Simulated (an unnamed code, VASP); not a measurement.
**Ni in VASP and in the unnamed code**

Contents of INCAR:

```
SYSTEM = Ni
  ALGO = Normal
  EDIFF = 1E-7
  ENCUT = 520
  GGA = CA
  ISIF = 2
  ISMEAR = -1
  ISPIN = 2
  LASPH = .True.
  LCHARG = .True.
  LELF = .True.
  LMAXMIX = 4
  LORBIT = 11
  LREAL = .False.
  LVHAR = .True.
  LWAVE = .False.
  MAGMOM = 0.607
  NBANDS = 15
  NELM = 150
  PREC = Accurate
  SIGMA = 0.05
```

The input KPOINTS:

```
k-points
0
Gamma
  26 26 26
  0 0 0
```

POSCAR

```
Ni
1.0
    0.0000000000      1.6655239275      1.6655239275
    1.6655239275      0.0000000000      1.6655239275
    1.6655239275      1.6655239275      0.0000000000
Ni
1
Direct
    0.0000000000      0.0000000000      0.0000000000
```

Input for the unnamed code:

```yaml
crystal:
  lattice:
    - [0.0, 1.6655239275, 1.6655239275]
    - [1.6655239275, 0.0, 1.6655239275]
    - [1.6655239275, 1.6655239275, 0.0]
  atoms:
    - { symbol: Ni, position: [0.0, 0.0, 0.0], spin: 0.607 }
hamiltonian:
  xc: lda
  pseudopotentials:
    kind: paw
    paw:
      Ni: "pseudopotentials/Ni.paw"
basis:
  ecutwfc: 420
  fft_grid_basis: typed
kpoints:
  mp_grid: { grid: [26, 26, 26], shift: [0, 0, 0] }
magnetization:
  spin_polarized: true
scf:
  occupations: { method: fermi_dirac, width: 0.05 }
output:
  stress: true
```

Alike in both runs: task single point; functional LDA; k mesh 26 × 26 × 26; occupations fermi-dirac, width 0.05 eV; collinear spin.

|  | VASP | unnamed code |
| --- | --- | --- |
| version | VASP 6.6.1 | unnamed code |
| potentials or method | VASP PAW LDA potentials, release 64 (Ni) | plane waves (420 eV) with PAW, scalar-relativistic |
| plane-wave cutoff (eV) | 520 | 420 |
| valence electrons in the cell | 10 | 18 |

VASP gave:

| Item | Value |
| --- | --- |
| pressure (GPa) | 25.1 |
| net moment per atom (μB) | 0.56 |
| size of the moment on the site where the two differ most (μB) | 0.55 |

**Question.** Estimate the unnamed code's values.

**Answer.** Pressure (GPa): 25.5; net moment per atom (μB): 0.57; size of the moment on the site where the two differ most (μB): 0.59.

The unnamed code warns that its potentials were made for another functional, while VASP's fit it. LDA's correlation is that of Perdew and Zunger in VASP and of Perdew and Wang (1992) in the unnamed code. Site moments also hang on the region over which each program counts them. VASP's potentials hold 10 valence electrons a cell and the unnamed code's 18, so a difference there can come from the potentials and not from the codes.
